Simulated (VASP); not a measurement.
# W9Se19 in VASP: a series of runs

The runs below take W9Se19 through single point, with PBE.

Program: VASP 6.6.1. These are calculated values, not measurements. Logs are shortened: lines on timing, memory, paths and dates and some standing lists are left out, and cuts for length are marked.

## (1) The cell of the first run

The cell holds a slab with vacuum, 28 atoms: a = 9.960 Å, b = 9.960 Å, c = 16.150 Å, α = 90.00°, β = 90.00°, γ = 120.00°.

## (2) Single point, PBE

File INCAR:

```
SYSTEM = W9Se19
PREC = Accurate
ENCUT = 400
EDIFF = 1E-6
ISMEAR = 0
SIGMA = 0.05
LREAL = .FALSE.
LASPH = .TRUE.
NELM = 120
ALGO = Normal
ISIF = 2
LWAVE = .FALSE.
LCHARG = .TRUE.
GGA = PE
LELF = .TRUE.
LVHAR = .TRUE.
NBANDS = 140
GGA_COMPAT = .FALSE.
NELMDL = -8
```

File KPOINTS:

```
Automatic mesh
0
G
  1 1 1
  0 0 0
```

File POSCAR:

```
W9Se19
1.0
    9.9600000000      0.0000000000      0.0000000000
   -4.9800000000      8.6256130000      0.0000000000
    0.0000000000      0.0000000000     16.1500000000
W Se
9 19
Direct
   -0.0001332800     -0.0069537087      0.1575454489
    0.0056548050      0.3249549916      0.1574585759
    0.0057878371      0.6663357143      0.1580598142
    0.3365177466     -0.0058697278      0.1574023529
    0.3366985402      0.3287508957      0.1572051393
    0.3332630027      0.6597898607      0.1579896594
    0.6687546967     -0.0047673133      0.1583854489
    0.6672536887      0.3265720361      0.1607865635
    0.6686806623      0.6595304009      0.1585158514
    0.2237002194      0.1051699166      0.2602537461
    0.2235532157      0.1049291221      0.0544175851
    0.2246882375      0.4367411336      0.2610982043
    0.2253889782      0.4389831772      0.0536556037
    0.2250819126      0.7742818974      0.2614452012
    0.2250984551      0.7726103640      0.0538874923
    0.5560211821      0.1037869424      0.2623404334
    0.5593638804      0.1077861944      0.0551072446
    0.5559348803      0.4382820096      0.2623731889
    0.5595276863      0.4378021597      0.0550644582
    0.5564133781      0.7712998485      0.2611995046
    0.5570403229      0.7714945013      0.0554324458
    0.8908766097      0.1045963922      0.2615106502
    0.8891854741      0.1033910286      0.0539813622
    0.9023849315      0.4432843208      0.2603656966
    0.8912837777      0.4387773947      0.0579512074
    0.8907829905      0.7724671858      0.2616287307
    0.8894342182      0.7715375128      0.0543619814
   -0.0042119305      0.4801990305      0.3959007430
```

Potentials or basis: VASP PAW PBE potentials, release 64 (W_sv, Se).

On the command line:

```console
> cat potpaw_PBE.64/W_sv/POTCAR potpaw_PBE.64/Se/POTCAR > POTCAR
> mpirun -np 1 vasp_gam > vasp.out
```

OUTCAR:

```text
SYSTEM = W9Se19
   PREC = Accurate
   ENCUT = 400
   EDIFF = 1E-6
   ISMEAR = 0
   LREAL = .FALSE.
   LASPH = .TRUE.
   NELM = 120
   ISIF = 2
   GGA = PE
   NELMDL = -8

 ion  position               nearest neighbor table
   1  1.000  0.993  0.158-  27 2.54  23 2.54  22 2.54  26 2.54  10 2.55  11 2.55   2 3.28   3 3.28
                             7 3.31   9 3.31   4 3.35   5 3.35
   2  0.006  0.325  0.157-  12 2.52  13 2.53  24 2.53  22 2.54  23 2.54  25 2.54   1 3.28   5 3.28
                             6 3.30   7 3.32   8 3.38   3 3.40
   3  0.006  0.666  0.158-  14 2.52  15 2.53  26 2.54  24 2.54  27 2.54  25 2.54   4 3.28   1 3.28
                             6 3.29   9 3.32   8 3.38   2 3.40
   4  0.337  0.994  0.157-  14 2.53  17 2.53  15 2.54  16 2.54  10 2.55  11 2.55   3 3.28   8 3.30
                             7 3.30   6 3.31   5 3.33   1 3.35
   5  0.337  0.329  0.157-  19 2.53  12 2.53  13 2.54  18 2.54  11 2.55  10 2.55   2 3.28   9 3.30
                             8 3.30   6 3.31   4 3.33   1 3.35
   6  0.333  0.660  0.158-  15 2.54  13 2.54  21 2.54  12 2.54  14 2.55  20 2.55   3 3.29   2 3.30
                             4 3.31   5 3.31   7 3.34   9 3.34
   7  0.669  0.995  0.158-  22 2.54  17 2.54  23 2.54  16 2.54  20 2.55  21 2.55   4 3.30   8 3.31
                             1 3.31   2 3.32   6 3.34   9 3.34
   8  0.667  0.327  0.161-  16 2.53  18 2.53  17 2.54  19 2.55  25 2.55  24 2.59   4 3.30   5 3.30
                             7 3.31   9 3.31   3 3.38   2 3.38
   9  0.669  0.660  0.159-  26 2.54  19 2.54  27 2.54  18 2.54  20 2.55  21 2.55   5 3.30   8 3.31
                             1 3.31   3 3.32   6 3.34   7 3.34
  10  0.224  0.105  0.260-   1 2.55   4 2.55   5 2.55
  11  0.224  0.105  0.054-   5 2.55   4 2.55   1 2.55
  12  0.225  0.437  0.261-   2 2.52   5 2.53   6 2.54
  13  0.225  0.439  0.054-   2 2.53   5 2.54   6 2.54
  14  0.225  0.774  0.261-   3 2.52   4 2.53   6 2.55
  15  0.225  0.773  0.054-   3 2.53   4 2.54   6 2.54
  16  0.556  0.104  0.262-   8 2.53   4 2.54   7 2.54
  17  0.559  0.108  0.055-   4 2.53   7 2.54   8 2.54
  18  0.556  0.438  0.262-   8 2.53   9 2.54   5 2.54
  19  0.560  0.438  0.055-   5 2.53   9 2.54   8 2.55
  20  0.556  0.771  0.261-   6 2.55   9 2.55   7 2.55
  21  0.557  0.771  0.055-   6 2.54   7 2.55   9 2.55
  22  0.891  0.105  0.262-   1 2.54   2 2.54   7 2.54
  23  0.889  0.103  0.054-   1 2.54   2 2.54   7 2.54
  24  0.902  0.443  0.260-  28 2.33   2 2.53   3 2.54   8 2.59
  25  0.891  0.439  0.058-   2 2.54   3 2.54   8 2.55
  26  0.891  0.772  0.262-   3 2.54   9 2.54   1 2.54
  27  0.889  0.772  0.054-   1 2.54   9 2.54   3 2.54
  28  0.996  0.480  0.396-  24 2.33

  LATTYP: Found a hexagonal cell.
 ALAT       =     9.9600000000
 C/A-ratio  =     1.6214859438

  Lattice vectors:

 A1 = (   9.9600000000,   0.0000000000,   0.0000000000)
 A2 = (  -4.9800000000,   8.6256130000,   0.0000000000)
 A3 = (   0.0000000000,   0.0000000000,  16.1500000000)

Analysis of symmetry for initial positions (statically):
=====================================================================
 Subroutine PRICEL returns:
 Original cell was already a primitive cell.

 Routine SETGRP: Setting up the symmetry group for a
 hexagonal supercell.

 Subroutine GETGRP returns: Found  1 space group operations
 (whereof  1 operations were pure point group operations)
 out of a pool of 24 trial point group operations.

The static configuration has the point symmetry C_1 .

Analysis of symmetry for dynamics (positions and initial velocities):
=====================================================================
 Subroutine PRICEL returns:
 Original cell was already a primitive cell.

 Routine SETGRP: Setting up the symmetry group for a
 hexagonal supercell.

 Subroutine GETGRP returns: Found  1 space group operations
 (whereof  1 operations were pure point group operations)
 out of a pool of 24 trial point group operations.

The dynamic configuration has the point symmetry C_1 .

 Subroutine INISYM returns: Found  1 space group operations
 (whereof  1 operations are pure point group operations),
 and found     1 'primitive' translations

----------------------------------------------------------------------------------------

                                     Primitive cell

  volume of cell :    1387.4644

  direct lattice vectors                    reciprocal lattice vectors
     9.960000000  0.000000000  0.000000000     0.100401606  0.057966895  0.000000000
    -4.980000000  8.625613000  0.000000000     0.000000000  0.115933789  0.000000000
     0.000000000  0.000000000 16.150000000     0.000000000  0.000000000  0.061919505

  length of vectors
     9.960000000  9.959999981 16.150000000     0.115933789  0.115933789  0.061919505

  position of ions in fractional coordinates (direct lattice)
     0.999866720  0.993046291  0.157545449
     0.005654805  0.324954992  0.157458576
     0.005787837  0.666335714  0.158059814
     0.336517747  0.994130272  0.157402353
     0.336698540  0.328750896  0.157205139
     0.333263003  0.659789861  0.157989659
[... 20 lines left out ...]
     0.889434218  0.771537513  0.054361981
     0.995788070  0.480199031  0.395900743

  ion indices of the primitive-cell ions
   primitive index   ion index
                 1           1
                 2           2
                 3           3
                 4           4
                 5           5
                 6           6
[... 20 lines left out ...]
                27          27
                28          28

----------------------------------------------------------------------------------------

 KPOINTS: Automatic mesh

Automatic generation of k-mesh.
 Grid dimensions read from file:
 generate k-points for:    1    1    1

 Generating k-lattice:

  Cartesian coordinates                     Fractional coordinates (reciprocal lattice)
     0.100401606  0.057966895  0.000000000     1.000000000  0.000000000  0.000000000
     0.000000000  0.115933789  0.000000000     0.000000000  1.000000000  0.000000000
     0.000000000  0.000000000  0.061919505     0.000000000  0.000000000  1.000000000

  Length of vectors
     0.115933789  0.115933789  0.061919505

  Shift w.r.t. Gamma in fractional coordinates (k-lattice)
     0.000000000  0.000000000  0.000000000

 Subroutine IBZKPT returns following result:
 ===========================================

 Found      1 irreducible k-points:

 Following reciprocal coordinates:
            Coordinates               Weight
  0.000000  0.000000  0.000000      1.000000
   k-points           NKPTS =      1   k-points in BZ     NKDIM =      1   number of bands    NBANDS=    140
   number of dos      NEDOS =    301   number of ions     NIONS =     28
   total plane-waves  NPLWV = 529200
   dimension x,y,z NGX =    70 NGY =   70 NGZ =  108
   dimension x,y,z NGXF=   140 NGYF=  140 NGZF=  216
   ions per type =               9  19
   NGX,Y,Z   is equivalent  to a cutoff of  11.68, 11.68, 11.12 a.u.
   NGXF,Y,Z  is equivalent  to a cutoff of  23.37, 23.37, 22.23 a.u.
 SYSTEM =  W9Se19
   PREC   = accura    normal or accurate (medium, high low for compatibility)
   ISTART =      0    job   : 0-new  1-cont  2-samecut
   ICHARG =      2    charge: 1-file 2-atom 10-const
   ISPIN  =      1    spin polarized calculation?
   LNONCOLLINEAR =      F non collinear calculations
   LSORBIT =      F    spin-orbit coupling
   LASPH  =      T    aspherical Exc in radial PAW
   ENCUT  =  400.0 eV  29.40 Ry    5.42 a.u.  16.24 16.24 26.34*2*pi/ulx,y,z
   NELM   =    120;   NELMIN=  2; NELMDL= -8     # of ELM steps
   EDIFF  = 0.1E-05   stopping-criterion for ELM
   LREAL  =      F    real-space projection
   EDIFFG = 0.1E-04   stopping-criterion for IOM
   NSW    =      0    number of steps for IOM
   IBRION =     -1    ionic relax: 0-MD 1-quasi-New 2-CG
   NFREE  =      0    steps in history (QN), initial steepest desc. (CG)
   ISIF   =      2    stress and relaxation
   ISYM   =      2    0-nonsym 1-usesym 2-fastsym
   POTIM  = 0.5000    time-step for ionic-motion
   TEBEG  =    0.0;   TEEND  =   0.0 temperature during run
   PSTRESS=    0.0 pullay stress
   NELECT =     240.0000    total number of electrons
   NUPDOWN=      -1.0000    fix difference up-down
   EMIN   =  10.00;   EMAX   =-10.00  energy-range for DOS
   EFERMI =   0.00;   METHOD = LEGACY
   ISMEAR =     0;   SIGMA  =   0.05  broadening in eV -4-tet -1-fermi 0-gaus
   EFERMI_NEDOS =   21; number of points for ismear=-14 and -15
   IALGO  =     38    algorithm
   IMIX   =      4    mixing-type and parameters
     AMIX     =   0.40;   BMIX     =  1.00
     AMIX_MAG =   1.60;   BMIX_MAG =  1.00
  volume/ion in A,a.u.               =      49.55       334.40
  Fermi-wavevector in a.u.,A,eV,Ry     =   0.912161  1.723734 11.320550  0.832037
  Thomas-Fermi vector in A             =   2.036524
   LORBIT       =      0    0 simple, 1 ext, 2 COOP (PROOUT), +10 PAW based schemes
   GGA     = PE    functional components
   LHFCALC =     F    Hartree Fock is set to
   AEXX    =    0.0000 exact exchange contribution
   IVDW    =     0    specifies the selected vdW correction
   LEPSILON=     F    determine dielectric tensor
   LRPA    =     F    only Hartree local field effects (RPA)
 non-spin polarized calculation
 Gauss-broadening in eV      SIGMA  =   0.05
  energy-cutoff  :      400.00
  volume of cell :     1387.46
 maximum number of plane-waves:     12603
 NGX is ok and might be reduce to    70
   NGX = 33   NGY = 33   NGZ = 53

 number of electron     239.9999988 magnetization

 Free energy of the ion-electron system (eV)
  ---------------------------------------------------
  ext. energy  EPLUGINS =         0.00000000
  ---------------------------------------------------
  free energy    TOTEN  =      -196.20937235 eV

  energy without entropy =     -196.20937235  energy(sigma->0) =     -196.20937235

 E-fermi :  -0.2521     XC(G=0):  -5.1324

 val. band max:       -0.5120566488   @ k =   0.0000   0.0000   0.0000
 cond. band min:       0.5000575734   @ k =   0.0000   0.0000   0.0000
 fundamental gap:      1.0121142222
 Fermi energy:        -0.2520687748

 k-point     1 :       0.0000    0.0000    0.0000
  band No.  band energies     occupation
      1     -74.7823      2.00000
      2     -74.7046      2.00000
      3     -74.7016      2.00000
      4     -74.6973      2.00000
      5     -74.6853      2.00000
      6     -74.6821      2.00000
[... 124 lines left out ...]
    131       1.5800      0.00000
    132       1.5853      0.00000
 [bands above 132 left out]

------------------------ aborting loop because EDIFF is reached ----------------------------------------

  FORCE on cell =-STRESS in cart. coord.  units (eV):
  Direction    XX          YY          ZZ          XY          YZ          ZX
  --------------------------------------------------------------------------------------
  -------------------------------------------------------------------------------------
  Total        5.1875841      5.4717134      0.7830963     -0.2166345     -0.8213658     -2.2173509
  in kB        5.9903735      6.3184723      0.9042821     -0.2501591     -0.9484739     -2.5604906
  external PRESSURE =       4.4043760 kB  Pullay stress =       0.0000000 kB

 VOLUME and BASIS-vectors are now :
 -----------------------------------------------------------------------------
  energy-cutoff  :      400.00
  volume of cell :     1387.46
      direct lattice vectors                 reciprocal lattice vectors
     9.960000000  0.000000000  0.000000000     0.100401606  0.057966895  0.000000000
    -4.980000000  8.625613000  0.000000000     0.000000000  0.115933789  0.000000000
     0.000000000  0.000000000 16.150000000     0.000000000  0.000000000  0.061919505

 POSITION                                       TOTAL-FORCE (eV/Angst)
 -----------------------------------------------------------------------------------
      5.01330      8.56563      2.54436         0.013841     -0.001051      0.016305
     -1.56195      2.80294      2.54296         0.064554     -0.008583     -0.001656
     -3.26070      5.74755      2.55267         0.022277      0.060684     -0.002705
     -1.59905      8.57498      2.54205         0.027756      0.006836      0.012845
      1.71634      2.83568      2.53886         0.027381      0.012549      0.006769
      0.03355      5.69109      2.55153         0.022340      0.002972      0.007246
[... 20 lines left out ...]
      5.01651      6.65498      0.87795         0.003538      0.000093     -0.065490
      7.52666      4.14201      6.39380        -0.589308     -0.208919     -0.050602
 -----------------------------------------------------------------------------------
    total drift:                               -0.000207     -0.000148      0.000534

  FREE ENERGIE OF THE ION-ELECTRON SYSTEM (eV)
  ---------------------------------------------------
  free  energy   TOTEN  =      -196.2093723487 eV

  energy  without entropy=     -196.2093723487  energy(sigma->0) =     -196.20937235
```

Wall time 6.4 min (1 thread of Intel Xeon 6975P-C (Granite Rapids), shared host); peak memory 0.95 GiB.

Results:

```yaml
Free_energy: -196.2094 eV
Largest_force: 0.627 eV/Å
```

Forces on the atoms (eV/Å):
```
W    0.014 -0.001  0.016
W    0.065 -0.009 -0.002
W    0.022  0.061 -0.003
W    0.028  0.007  0.013
W    0.027  0.013  0.007
W    0.022  0.003  0.007
W    0.019 -0.001  0.015
W   -0.002 -0.018  0.047
W    0.017  0.016  0.011
Se   0.006 -0.001  0.030
Se   0.020 -0.001 -0.036
Se   0.060 -0.014  0.011
Se   0.037  0.007 -0.067
Se   0.012  0.016  0.037
Se   0.017  0.017 -0.054
Se   0.015  0.001  0.072
Se   0.021  0.026 -0.031
Se   0.010  0.013  0.065
Se   0.041  0.011 -0.029
Se   0.006  0.004  0.035
Se   0.020  0.013 -0.030
Se   0.023  0.011  0.038
Se   0.005 -0.003 -0.061
Se   0.051  0.023 -0.006
Se   0.011  0.004 -0.023
Se   0.019  0.011  0.052
Se   0.004  0.000 -0.065
Se  -0.589 -0.209 -0.051
```

Caveat: the k points lie up to 0.73 Å⁻¹ apart; spin-orbit coupling is left out, which moves the levels of the heavy elements.

[end of part 1 of 2]
